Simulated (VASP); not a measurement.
Here is a VASP 6.6.1 calculation.

The input INCAR:

```
SYSTEM = Ta
PREC = Accurate ; ENCUT = 400
EDIFF = 1E-6 ; ISMEAR = 1
SIGMA = 0.1 ; LREAL = .FALSE.
LASPH = .TRUE. ; NELM = 120
ALGO = Normal ; ISIF = 2
LWAVE = .FALSE. ; LCHARG = .TRUE.
GGA = PE ; LELF = .TRUE.
LVHAR = .TRUE. ; NBANDS = 114
GGA_COMPAT = .FALSE.
```

The input KPOINTS:

```
regular mesh
0
G
  6 6 2
  0 0 0
```

The input POSCAR:

```
Ta
1.0
    4.6936944584      0.0000000000      0.0000000000
   -2.3468471786      4.0648586472      0.0000000000
    0.0000000000      0.0000000000     19.6476244717
Ta
18
Direct
    0.0000000000      0.0000000000      0.0000000000
    0.6666670000      0.3333330000      0.0793261111
    0.3333330000      0.6666670000      0.1280900683
    0.0000000000      0.0000000000      0.1768540770
    0.6666670000      0.3333330000      0.2256180343
    0.3333330000      0.6666670000      0.2743819915
    0.0000000000      0.0000000000      0.3231460002
    0.6666670000      0.3333330000      0.3719099575
    0.3333330000      0.6666670000      0.4206739662
    0.0000000000      0.0000000000      0.4694379234
    0.6666670000      0.3333330000      0.5487640345
    0.3333330000      0.6666670000      0.6280901456
    0.6666670000      0.3333330000      0.6768541028
    0.0000000000      0.0000000000      0.7256180600
    0.3333330000      0.6666670000      0.7743820687
    0.6666670000      0.3333330000      0.8231460260
    0.0000000000      0.0000000000      0.8719100347
    0.3333330000      0.6666670000      0.9206739919
```

Potentials or basis: VASP PAW PBE potentials, release 64 (Ta_pv).

Command:

```bash
$ cat potpaw_PBE.64/Ta_pv/POTCAR > POTCAR
$ mpirun -np 1 vasp_std > vasp.out
```

Task: What does it give for the pressure?

Result: -8.1 GPa.

Task: What does it give for the band gap on the k mesh?

Result: Zero (bands 99 and 100 overlap by 0.48 eV).

Task: Predict the largest force.

Result: 2.534 eV/Å.

Stress tensor (GPa, compression positive):
```
 -6.84   0.00   0.00
  0.00  -6.84   0.00
  0.00   0.00 -10.75
```

Caveat: spin-orbit coupling is left out, which moves the levels of the heavy elements.

Run time: the PBE single point behind this (18 atoms in its input) took 23 min of wall time on one MPI rank of virtual AMD Turin. The host was shared, so the time is rough.
